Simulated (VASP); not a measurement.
# In3As (I4/mmm) in VASP: notebook, part 2 of 2

VASP 6.6.1.

**4. Relaxation of cell and atoms, PBE**

INCAR reads:

```
SYSTEM = In3As
PREC     = Accurate       ! precision mode
ENCUT    = 600            ! plane-wave cutoff, eV
EDIFF    = 1E-7           ! SCF threshold, eV
ISMEAR   = 0              ! smearing method
SIGMA    = 0.1            ! smearing width, eV
LREAL    = .FALSE.        ! projectors in reciprocal space
LASPH    = .TRUE.         ! aspherical terms in the spheres
NELM     = 100            ! most SCF steps
ALGO     = Fast           ! electronic algorithm
ISIF     = 3              ! what is computed and relaxed
LWAVE    = .FALSE.        ! write WAVECAR
LCHARG   = .FALSE.        ! write CHGCAR
GGA      = PE             ! functional
IBRION   = 2              ! ionic algorithm
NSW      = 90             ! ionic steps
EDIFFG   = -0.04          ! ionic threshold
```

KPOINTS reads:

```
Automatic mesh
0
G
  6 6 6
  0 0 0
```

POSCAR reads:

```
In3As
1.0
   -2.2760452600      2.2760452600      4.5185429200
    2.2760452600     -2.2760452600      4.5185429200
    2.2760452600      2.2760452600     -4.5185429200
In As
3 1
Direct
    0.7500000000      0.2500000000      0.5000000000
    0.2500000000      0.7500000000      0.5000000000
    0.5000000000      0.5000000000      0.0000000000
    0.0000000000      0.0000000000      0.0000000000
```

Potentials or basis: VASP PAW PBE potentials, release 64 (In_d, As).

Launch:

```sh
> cat potpaw_PBE.64/In_d/POTCAR potpaw_PBE.64/As/POTCAR > POTCAR
> mpirun -np 1 vasp_std > vasp.out
```

OUTCAR:

```text
SYSTEM = In3As
   PREC = Accurate
   ENCUT = 600
   EDIFF = 1E-7
   ISMEAR = 0
   LREAL = .FALSE.
   LASPH = .TRUE.
   NELM = 100
   ISIF = 3
   GGA = PE
   IBRION = 2
   NSW = 90
   EDIFFG = -0.04

 ion  position               nearest neighbor table
   1  0.750  0.250  0.500-   3 3.21   4 3.21   3 3.21   4 3.21   3 3.21   4 3.21   3 3.21   4 3.21
                             2 3.22   2 3.22   2 3.22   2 3.22
   2  0.250  0.750  0.500-   4 3.21   3 3.21   3 3.21   4 3.21   3 3.21   4 3.21   4 3.21   3 3.21
                             1 3.22   1 3.22   1 3.22   1 3.22
   3  0.500  0.500  0.000-   2 3.21   1 3.21   1 3.21   2 3.21   1 3.21   2 3.21   2 3.21   1 3.21
                             4 3.22   4 3.22   4 3.22   4 3.22
   4  0.000  0.000  0.000-   1 3.21   2 3.21   1 3.21   2 3.21   1 3.21   2 3.21   1 3.21   2 3.21
                             3 3.22   3 3.22   3 3.22   3 3.22

  LATTYP: Found a body centered tetragonal cell.
 ALAT       =     4.5520905200
 C/A-ratio  =     1.9852605743

  Lattice vectors:

 A1 = (  -2.2760452600,   2.2760452600,   4.5185429200)
 A2 = (   2.2760452600,  -2.2760452600,   4.5185429200)
 A3 = (   2.2760452600,   2.2760452600,  -4.5185429200)

Analysis of symmetry for initial positions (statically):
=====================================================================
 Subroutine PRICEL returns:
 Original cell was already a primitive cell.

 Routine SETGRP: Setting up the symmetry group for a
 body centered tetragonal supercell.

 Subroutine GETGRP returns: Found 16 space group operations
 (whereof 16 operations were pure point group operations)
 out of a pool of 16 trial point group operations.

The static configuration has the point symmetry D_4h.

Analysis of symmetry for dynamics (positions and initial velocities):
=====================================================================
 Subroutine PRICEL returns:
 Original cell was already a primitive cell.

 Routine SETGRP: Setting up the symmetry group for a
 body centered tetragonal supercell.

 Subroutine GETGRP returns: Found 16 space group operations
 (whereof 16 operations were pure point group operations)
 out of a pool of 16 trial point group operations.

The dynamic configuration has the point symmetry D_4h.

 Subroutine INISYM returns: Found 16 space group operations
 (whereof 16 operations are pure point group operations),
 and found     1 'primitive' translations

----------------------------------------------------------------------------------------

                                     Primitive cell

  volume of cell :      93.6311

  direct lattice vectors                    reciprocal lattice vectors
    -2.276045260  2.276045260  4.518542920     0.000000000  0.219679287  0.110655140
     2.276045260 -2.276045260  4.518542920     0.219679287  0.000000000  0.110655140
     2.276045260  2.276045260 -4.518542920     0.219679287  0.219679287  0.000000000

  length of vectors
     5.547791828  5.547791828  5.547791828     0.245974692  0.245974692  0.310673427

  position of ions in fractional coordinates (direct lattice)
     0.750000000  0.250000000  0.500000000
     0.250000000  0.750000000  0.500000000
     0.500000000  0.500000000  0.000000000
[... 61 lines left out ...]
 [... further k-points ...]
   k-points           NKPTS =     30   k-points in BZ     NKDIM =     30   number of bands    NBANDS=     26
   number of dos      NEDOS =    301   number of ions     NIONS =      4
   total plane-waves  NPLWV = 110592
   dimension x,y,z NGX =    48 NGY =   48 NGZ =   48
   dimension x,y,z NGXF=    96 NGYF=   96 NGZF=   96
   ions per type =               3   1
   NGX,Y,Z   is equivalent  to a cutoff of  14.38, 14.38, 14.38 a.u.
   NGXF,Y,Z  is equivalent  to a cutoff of  28.77, 28.77, 28.77 a.u.
 SYSTEM =  In3As
   PREC   = accura    normal or accurate (medium, high low for compatibility)
   ISTART =      0    job   : 0-new  1-cont  2-samecut
   ICHARG =      2    charge: 1-file 2-atom 10-const
   ISPIN  =      1    spin polarized calculation?
   LNONCOLLINEAR =      F non collinear calculations
   LSORBIT =      F    spin-orbit coupling
   LASPH  =      T    aspherical Exc in radial PAW
   ENCUT  =  600.0 eV  44.10 Ry    6.64 a.u.  11.08 11.08 11.08*2*pi/ulx,y,z
   NELM   =    100;   NELMIN=  2; NELMDL= -5     # of ELM steps
   EDIFF  = 0.1E-06   stopping-criterion for ELM
   LREAL  =      F    real-space projection
   EDIFFG = -.4E-01   stopping-criterion for IOM
   NSW    =     90    number of steps for IOM
   IBRION =      2    ionic relax: 0-MD 1-quasi-New 2-CG
   NFREE  =      1    steps in history (QN), initial steepest desc. (CG)
   ISIF   =      3    stress and relaxation
   ISYM   =      2    0-nonsym 1-usesym 2-fastsym
   POTIM  = 0.5000    time-step for ionic-motion
   TEBEG  =    0.0;   TEEND  =   0.0 temperature during run
   PSTRESS=    0.0 pullay stress
   NELECT =      44.0000    total number of electrons
   NUPDOWN=      -1.0000    fix difference up-down
   EMIN   =  10.00;   EMAX   =-10.00  energy-range for DOS
   EFERMI =   0.00;   METHOD = LEGACY
   ISMEAR =     0;   SIGMA  =   0.10  broadening in eV -4-tet -1-fermi 0-gaus
   EFERMI_NEDOS =   21; number of points for ismear=-14 and -15
   IALGO  =     68    algorithm
   IMIX   =      4    mixing-type and parameters
     AMIX     =   0.40;   BMIX     =  1.00
     AMIX_MAG =   1.60;   BMIX_MAG =  1.00
  volume/ion in A,a.u.               =      23.41       157.96
  Fermi-wavevector in a.u.,A,eV,Ry     =   1.272777  2.405200 22.040912  1.619961
  Thomas-Fermi vector in A             =   2.405637
   LORBIT       =      0    0 simple, 1 ext, 2 COOP (PROOUT), +10 PAW based schemes
   GGA     = PE    functional components
   LHFCALC =     F    Hartree Fock is set to
   AEXX    =    0.0000 exact exchange contribution
   IVDW    =     0    specifies the selected vdW correction
   LEPSILON=     F    determine dielectric tensor
   LRPA    =     F    only Hartree local field effects (RPA)
 conjugate gradient relaxation of ions
 non-spin polarized calculation
 RMM-DIIS sequential band-by-band and
 Gauss-broadening in eV      SIGMA  =   0.10
  energy-cutoff  :      600.00
  volume of cell :       93.63
 maximum number of plane-waves:      3144
 NGX is ok and might be reduce to    48

--------------------------------------- Ionic step        1  -------------------------------------------

 number of electron      44.0000003 magnetization

 Free energy of the ion-electron system (eV)
  ---------------------------------------------------
  ext. energy  EPLUGINS =         0.00000000
  ---------------------------------------------------
  free energy    TOTEN  =       -11.91312868 eV

  energy without entropy =      -11.90767273  energy(sigma->0) =      -11.91040071

------------------------ aborting loop because EDIFF is reached ----------------------------------------

  FORCE on cell =-STRESS in cart. coord.  units (eV):
  Direction    XX          YY          ZZ          XY          YZ          ZX
  --------------------------------------------------------------------------------------
  -------------------------------------------------------------------------------------
  Total        3.0148745      3.0148745      2.7962146      0.0000000     -0.0000000      0.0000000
  in kB       51.5892998     51.5892998     47.8476805      0.0000000     -0.0000000      0.0000000
  external PRESSURE =      50.3420934 kB  Pullay stress =       0.0000000 kB
[... 253 lines left out ...]
--------------------------------------- Ionic step        8  -------------------------------------------

 number of electron      43.9999999 magnetization

 Free energy of the ion-electron system (eV)
  ---------------------------------------------------
  ext. energy  EPLUGINS =         0.00000000
  ---------------------------------------------------
  free energy    TOTEN  =       -12.04867366 eV

  energy without entropy =      -12.04111996  energy(sigma->0) =      -12.04489681

 E-fermi :   6.5456     XC(G=0): -10.0875

 val. band max:        6.4882991115   @ k =   0.0000   0.0000   0.0000
 cond. band min:       6.5513365744   @ k =  -0.3333   0.3333   0.3333
 fundamental gap:      0.0630374629
 Fermi energy:         6.5455569547

 k-point     1 :       0.0000    0.0000    0.0000
  band No.  band energies     occupation
      1      -8.1170      2.00000
      2      -8.0389      2.00000
      3      -7.9946      2.00000
      4      -7.9946      2.00000
      5      -7.9939      2.00000
      6      -7.9157      2.00000
[... 685 lines left out ...]
     25       8.7312      0.00000
     26       9.4675      0.00000

 [... further k-points ...]

------------------------ aborting loop because EDIFF is reached ----------------------------------------

  FORCE on cell =-STRESS in cart. coord.  units (eV):
  Direction    XX          YY          ZZ          XY          YZ          ZX
  --------------------------------------------------------------------------------------
  -------------------------------------------------------------------------------------
  Total       -0.0201593     -0.0201593     -0.1292999      0.0000000      0.0000000     -0.0000000
  in kB       -0.3129814     -0.3129814     -2.0074370      0.0000000      0.0000000     -0.0000000
  external PRESSURE =      -0.8778000 kB  Pullay stress =       0.0000000 kB
[... 19 lines left out ...]
  FREE ENERGIE OF THE ION-ELECTRON SYSTEM (eV)
  ---------------------------------------------------
  free  energy   TOTEN  =       -12.0486736587 eV

  energy  without entropy=      -12.0411199570  energy(sigma->0) =      -12.04489681

 reached required accuracy - stopping structural energy minimisation
```

It took 11 min on 1 thread of AMD EPYC 9R45 (Zen 5), shared host; peak memory 0.35 GiB.

Results:

```yaml
Free_energy: -12.0487 eV
Relaxed_volume: 25.80 Å³/atom
Relaxed_cell: a = 5.690 Å, b = 5.690 Å, c = 5.690 Å, α = 130.80°, β = 130.80°, γ = 72.13°
Space_group_after_relaxing_to_0.1_Å: I4/mmm (No. 139)
Energy_gained_by_relaxing: 33.9 meV/atom
Ionic_steps: 8
Pressure_after_relaxing: -0.1 GPa
Band_gap_on_the_k_mesh: zero (bands 22 and 23 overlap by 1.96 eV)
```

Step by step:
```
step  energy change (eV)  largest force (eV/Å)  pressure (GPa)  volume (Å³)
   1              0.0000                0.0000            5.03        93.63
   2             -0.1302                0.0000           -0.43       103.96
   3             -0.1316                0.0000            0.67       102.86
   4             -0.1311                0.0000           -0.18       103.54
   5             -0.1313                0.0000           -0.28       103.31
   6             -0.1315                0.0000           -0.08       103.08
   7             -0.1332                0.0000           -0.11       103.12
   8             -0.1355                0.0000           -0.09       103.20
```

Final structure:
```
In As
1.0
    -2.36841    2.36841    4.59931
     2.36841   -2.36841    4.59931
     2.36841    2.36841   -4.59931
In As
3 1
Direct
  0.75000 0.25000 0.50000
  0.25000 0.75000 0.50000
  0.50000 0.50000 0.00000
  0.00000 0.00000 0.00000
```

Caveat: spin-orbit coupling is left out, which moves the levels of the heavy elements.

**5. Single point, PBE**

This run uses another cell than the first one, of 25.67 Å³/atom.

INCAR reads:

```
PREC = Accurate
ENCUT = 520
EDIFF = 1E-6
ISMEAR = 0
SIGMA = 0.1
LREAL = False
LASPH = True
NELM = 80
ALGO = Fast
ISIF = 2
LWAVE = False
LCHARG = False
GGA = PE
NBANDS = 30
```

KPOINTS reads:

```
regular mesh
0
Gamma
  14 14 14
```

POSCAR reads:

```
In3As
1.0
   -2.3945050306      2.3945050306      4.4768913390
    2.3945050306     -2.3945050306      4.4768913390
    2.3945050306      2.3945050306     -4.4768913390
In As
3 1
Direct
    0.7500000000      0.2500000000      0.5000000000
    0.2500000000      0.7500000000      0.5000000000
    0.5000000000      0.5000000000      0.0000000000
    0.0000000000      0.0000000000      0.0000000000
```

Launch:

```sh
> cat potpaw_PBE.64/In_d/POTCAR potpaw_PBE.64/As/POTCAR > POTCAR
> mpirun -np 1 vasp_std > vasp.out
```

Wall time 8.5 min (1 thread of AMD EPYC 9R45 (Zen 5), shared host); peak memory 0.69 GiB.

It converged, with:

```yaml
Free_energy: -12.0350 eV
Pressure: 0.0 GPa
Band_gap_on_the_k_mesh: zero (bands 22 and 23 overlap by 2.50 eV)
```

Levels at points of the mesh, in eV from the Fermi level:
```tsv
k point	band 18	band 19	band 20	band 21	band 22	band 23	band 24	band 25	band 26	band 27
(0.00, 0.00, 0.00)	-2.66	-1.77	-1.77	-1.59	-1.38	-0.16	-0.16	0.28	1.07	2.81
(0.50, 0.00, 0.00)	-5.06	-3.69	-1.60	-0.91	-0.86	0.09	0.98	2.76	3.22	4.08
(0.50, 0.50, 0.00)	-5.27	-4.31	-4.05	-3.84	0.54	0.74	1.14	2.16	4.04	5.50
(0.50, 0.50, 0.50)	-4.83	-3.17	-3.17	-2.41	1.06	2.39	2.39	4.46	4.58	5.41
```

Caveat: spin-orbit coupling is left out, which moves the levels of the heavy elements.

**6. Summary**

```tsv
task	cell	k mesh	cutoff (eV)	gap on the mesh (eV)	pressure (GPa)
single point	a = 5.548 Å, angles 131.6, 131.6, 70.9°, 4 atoms	6 × 6 × 6	520	none	5.0
single point	a = 5.680 Å, angles 130.7, 130.7, 72.2°, 4 atoms	6 × 6 × 6	520	none	0.0
relaxation of cell and atoms	relaxed from a = 5.548 Å, angles 131.6, 131.6, 70.9°, 4 atoms	6 × 6 × 6	600	none	-0.1
single point	a = 5.613 Å, angles 129.5, 129.5, 74.2°, 4 atoms	14 × 14 × 14	520	none	0.0
```

Alike in all rows: level PBE; potentials or basis VASP PAW PBE potentials, release 64 (In_d, As); no spin polarisation; smearing gaussian 0.1 eV.

Caveats: spin-orbit coupling is left out, which moves the levels of the heavy elements; the cell stands under pressure (at least some runs).

Absolute energies hang on the potentials; compare differences alone.

The gap in the log of VASP goes by the Fermi energy; the results here count the filled bands.